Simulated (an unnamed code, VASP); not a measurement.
**SrO: VASP beside the unnamed code**

```xyz
2
Lattice="0.0000 2.6831 2.5299 2.6831 0.0000 2.5299 2.6831 2.6831 0.0000" Properties=species:S:1:pos:R:3 pbc="T T T"
Sr    0.0000    0.0000    0.0000
O     2.6831    2.6831    2.5299
```

Change from the starting cell: epitaxial_xy strain +4.0%.

Alike in both runs: task single point; functional r2SCAN; k mesh 8 × 8 × 8; non-collinear spin, spin-orbit coupling.

|  | VASP | unnamed code |
| --- | --- | --- |
| version | VASP 6.6.1 | unnamed code |
| potentials or method | VASP PAW PBE potentials, release 64 (Sr_sv, O) | plane waves, PAW |
| plane-wave cutoff (eV) | 520 | 500 |
| occupations | gaussian, width 0.01 eV | fixed |
| valence electrons in the cell | 16 | 16 |

VASP gave:

```
pressure (GPa)                                                : -3.8
traceless stress, the component that is largest in VASP (GPa) : 4.43
```

**Question.** Estimate the unnamed code's values.

**Answer.** Pressure (GPa): -4.2; traceless stress, the component that is largest in VASP (GPa): 4.19.

VASP's potentials were made for PBE, not for r2SCAN.

How long it took:

|  | VASP | unnamed code |
| --- | --- | --- |
| wall time | not given | 9.4 s |
| run on | 1 core | 2 threads |
| processor | Intel Xeon 8259CL | AMD EPYC 7R13 (Zen 3) |
| GPUs | none | 1 NVIDIA H100 GPU |
| launch command | `mpirun -np 1 vasp_ncl > vasp.out` | not recorded |

Each time is that of a single run on a shared host, so it is rough. A run may also have computed things that aren't shown. The unnamed code was a development build. These times show the scale of the cost.
